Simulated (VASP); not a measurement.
Write the native input for VASP 6.6.1 that does the following.

```yaml
Task: single point
Functional: PBEsol
Dispersion: D3(BJ)
Potentials_or_basis: VASP PAW PBE potentials, release 64 (Hf_pv)
Cutoff: 400 eV
k_mesh: 12 × 12 × 1
Occupations: methfessel-paxton, width 0.1 eV
Spin: no spin polarisation
Dipole_correction: yes
Further_INCAR_settings: ALGO = Normal; EDIFF = 1e-06; NBANDS = 22; NELMDL = -8
```

The structure of Hf lies in POSCAR:

```
Hf
1.0
    3.1236332293      0.0000000000      0.0000000000
   -1.5618166147      2.7051457286      0.0000000000
    0.0000000000      0.0000000000     24.9702770678
Hf
3
Direct
    0.6666666667      0.3333333333      0.2803332931
    0.3333333333      0.6666666667      0.3740205186
    0.6666666667      0.3333333333      0.4754187512
```

The input as run:

INCAR

```
PREC     = Accurate       # precision mode
ENCUT    = 400            # plane-wave cutoff, eV
EDIFF    = 1E-6           # SCF threshold, eV
ISMEAR   = 1              # smearing method
SIGMA    = 0.1            # smearing width, eV
LREAL    = False          # projectors in reciprocal space
LASPH    = True           # aspherical terms in the spheres
NELM     = 120            # most SCF steps
ALGO     = Normal         # electronic algorithm
ISIF     = 2              # what is computed and relaxed
LWAVE    = False          # write WAVECAR
LCHARG   = False          # write CHGCAR
LDIPOL   = True         
IDIPOL   = 3            
DIPOL    = 0.5 0.5 0.377
GGA      = PS             # functional
IVDW     = 12             # dispersion correction
NBANDS   = 22             # bands
GGA_COMPAT= False        
NELMDL   = -8
```

KPOINTS

```
regular mesh
0
Gamma
  12 12 1
```

Potentials or basis: VASP PAW PBE potentials, release 64 (Hf_pv).

Command:

```console
$ cat potpaw_PBE.64/Hf_pv/POTCAR > POTCAR
$ mpirun -np 1 vasp_std > vasp.out
```

Results of the run:

The largest force is 0.700 eV/Å. The band gap on the k mesh is zero (bands 15 and 16 overlap by 1.12 eV). The dispersion energy per atom is -0.327 eV.

Caveat: the PAW data sets were made with another functional, which shifts forces and pressure a little; spin-orbit coupling is left out, which moves the levels of the heavy elements.

It took 2.8 min on 1 thread of Intel Xeon 8481C, on a shared host, peak memory 0.26 GiB.
